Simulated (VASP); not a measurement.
# RbSrCl3: single point with LDA

RbSrCl3:

```
Rb Sr Cl
1.0
     5.86719    0.00000    0.00000
     0.00000    5.86719    0.00000
     0.00000    0.00000    5.86719
Rb Sr Cl
1 1 3
Direct
  0.50000 0.50000 0.50000
  0.00000 0.00000 0.00000
  0.50000 0.00000 0.00000
  0.00000 0.50000 0.00000
  0.00000 0.00000 0.50000
```

This cell differs from its parent crystal: strain +0.030 along x and y, +0.030 along z.

```yaml
Program: VASP 6.6.1
Task: single point
Functional: LDA
Potentials_or_basis: VASP PAW LDA potentials, release 64 (Rb_sv, Sr_sv, Cl)
Cutoff: 500 eV
k_mesh: 4 × 4 × 4
Occupations: gaussian, width 0.05 eV
Spin: no spin polarisation
Dipole_correction: no
Further_INCAR_settings: ALGO = Normal; EDIFF = 1e-06; NBANDS = 28
```

| Property | Result |
| --- | --- |
| Pressure | -3.3 GPa |
| Band gap on the k mesh | 4.05 eV (least direct gap 4.27 eV) |

Levels at points of the mesh, in eV from the valence-band top:
```csv
k point,band 17,band 18,band 19,band 20,band 21,band 22,band 23,band 24
"(0.00, 0.00, 0.00)",-0.34,-0.23,-0.23,-0.23,4.05,5.73,5.73,5.73
"(0.50, 0.00, 0.00)",-0.56,-0.43,-0.28,-0.28,5.60,5.81,5.94,6.72
"(0.50, 0.50, 0.00)",-0.58,-0.53,-0.53,-0.01,6.35,6.74,6.75,6.75
"(0.50, 0.50, 0.50)",-1.09,0.00,0.00,0.00,5.88,6.69,6.69,6.69
```

Run time: 47 s on 1 thread of Intel(R) Xeon(R) Processor (Emerald Rapids), with other jobs on the host, peak memory 0.28 GiB.

Caveat: the cell differs from its parent crystal (strain +0.030 along x and y, +0.030 along z); the cell stands under tension. A k mesh can miss the band edges.
